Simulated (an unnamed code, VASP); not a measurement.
## PC in VASP and in the unnamed code

```
P C
1.0
     1.46321    0.84478    3.19945
    -1.46321    0.84478    3.19945
     0.00000   -1.68957    3.19945
P C
1 1
Direct
  0.02873 0.02873 0.02873
  0.42687 0.42687 0.42687
```

Change from the starting cell: species swapped into the PbS type (R3m, No. 160).

Alike in both runs: functional PBE; k mesh 7 × 7 × 7; occupations gaussian, width 0.2 eV; no spin polarisation.

The unnamed code relaxed the structure, and its values are those at the end. VASP's run is a single point on that final structure, the one shown.

```csv
,VASP,unnamed code
version,VASP 6.6.1,unnamed code
potentials or method,"VASP PAW PBE potentials, release 64 (P, C), cutoff 600 eV","scalar-relativistic, plane waves, PAW"
valence electrons in the cell,9,9
```

VASP gave:

```
gap on the k mesh at the Fermi level (eV) : none
pressure (GPa)                            : -0.5
rms of the force components (eV/Å)        : 0.016
```

Question: What did the unnamed code give for the same quantities?

Answer: gap on the k mesh at the Fermi level (eV): none; pressure (GPa): 0.0; rms of the force components (eV/Å): 0.005.

A gap of «none» marks a metal or a gap that the smearing closes. With one functional, cell and mesh, what is left measures potentials, basis and numerics.

The k mesh is coarse, so the values compare programs but aren't converged.

Time and hardware:

- unnamed code: 14 s of wall time on 1 thread of an Intel Xeon Platinum 8488C (Sapphire Rapids), started by `dft run input.yaml --threads 1 --pin off --max-ram 2560MiB --backend cpu --events-out ev --progress --plain --runs-dir out`.

Each run was timed once on a host shared with other jobs, which can slow it. The unnamed code's time covers its whole relaxation, of 12 steps. The unnamed code was a development build. These times show the scale of the cost.
